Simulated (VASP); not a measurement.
The system is RbTl2N.

```xyz
4
Lattice="5.1993 0.0000 0.0000 0.0000 5.1993 0.0000 0.0000 0.0000 4.6597" Properties=species:S:1:pos:R:3 pbc="T T T"
Rb    0.0000    0.0000    0.0000
Tl    2.5997    0.0000    2.3299
Tl    0.0000    2.5997    2.3299
N     0.0000    0.0000    2.3299
```

The cell was generated, and may not be a known phase.

| Property | Result |
| --- | --- |
| Program | VASP 6.6.1 |
| Task | relaxation of cell and atoms |
| Functional | PBE |
| Potentials or basis | VASP PAW PBE potentials, release 64 (Rb_sv, Tl_d, N) |
| Cutoff | 600 eV |
| k mesh | 3 × 3 × 3 |
| Occupations | gaussian, width 0.15 eV |
| Spin | no spin polarisation |

At the start: pressure 5.4 GPa; volume 31.49 Å³/atom.

Task: How do energy, volume and symmetry change on relaxing?

Result: Over 11 steps the energy falls by 298.8 meV/atom and the volume is 37.82 Å³/atom (+20.1 %); space group P4/mmm (No. 123, to 0.1 Å) before and after.

Step by step:
```csv
step,energy change (eV),largest force (eV/Å),pressure (GPa),volume (Å³)
1,0.0000,0.0000,5.43,125.97
2,-0.5169,0.0000,1.49,146.28
3,-0.7406,0.0000,-0.42,165.10
4,-0.4837,0.0000,-2.60,206.85
5,-0.7608,0.0000,-1.25,175.84
6,-0.9794,0.0000,-1.75,175.44
7,-1.0337,0.0000,-1.89,174.63
8,-1.1842,0.0000,-0.62,156.73
9,-1.1936,0.0000,-0.09,152.03
10,-1.1936,0.0000,-0.04,151.60
11,-1.1954,0.0000,-0.02,151.28
```

Final structure:
```xyz
4
Lattice="5.0029 0.0000 0.0000 0.0000 5.0029 0.0000 0.0000 0.0000 6.0441" Properties=species:S:1:pos:R:3 pbc="T T T"
Rb    5.0029    0.0000    0.0000
Tl    2.5015    0.0000    3.0221
Tl    0.0000    2.5015    3.0221
N     5.0029    0.0000    3.0221
```

Caveat: the k points lie up to 0.42 Å⁻¹ apart in the final cell; the volume moved by over 15 % at a fixed basis, so the end points are rough.

The PBE cell relaxation behind this (4 atoms in its input) took 6.8 min of wall time on one MPI rank of Intel Xeon 8481C. The command was `mpirun -np 1 vasp_std > vasp.out`. The host was shared, so the time is rough.
